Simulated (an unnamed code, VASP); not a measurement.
# Two plane-wave programs on PbSe

```
Pb Se
1.0
     4.27948    0.00000    0.00000
    -2.13974    3.70614    0.00000
     0.00000    0.00000    6.05652
Pb Se
2 2
Direct
  0.00000 0.00000 0.50000
  0.33333 0.66667 0.00000
  0.66667 0.33333 0.32254
  0.66667 0.33333 0.67746
```

Alike in both runs: task relaxation of cell and atoms; functional PBE; k mesh 6 × 6 × 4; occupations gaussian, width 0.1 eV; no spin polarisation.

```csv
,VASP,unnamed code
version,VASP 6.6.1,unnamed code
potentials or method,"VASP PAW PBE potentials, release 64 (Pb_d, Se), cutoff 600 eV","scalar-relativistic, plane waves, PAW"
valence electrons in the cell,40,60
```

|  | VASP | unnamed code | unnamed code less VASP |
| --- | --- | --- | --- |
| gap on the k mesh at the Fermi level, each at its own relaxed structure (eV) | 0.18 | 0.20 | +0.024 |
| relaxed volume (Å³/atom) | 30.10 | 30.18 | +0.085 |
| relaxed cell length with the largest relative difference (Å) | 4.262 | 4.270 | +0.0076 |

VASP's potentials hold 40 valence electrons a cell and the unnamed code's 60, so a difference there can come from the potentials and not from the codes.

Spin-orbit coupling is off throughout. Noted on VASP's run: the volume moved by over 15 %.

Time and hardware:

|  | VASP | unnamed code |
| --- | --- | --- |
| wall time | not given | 174 s |
| run on | 1 core | 1 thread |
| processor | Intel Xeon 6975P-C (Granite Rapids) | Intel Xeon at 2.5 GHz (Skylake/Cascade Lake) |
| launch command | `mpirun -np 1 vasp_std > vasp.out` | `dft run input.yaml --threads 1 --pin off --max-ram 2560MiB --backend cpu --events-out ev --progress --plain --runs-dir out` |

Each run was timed once on a shared host, so it is rough. The unnamed code's time covers its whole relaxation, of 13 steps. The unnamed code was a development build. These times show the scale of the cost.
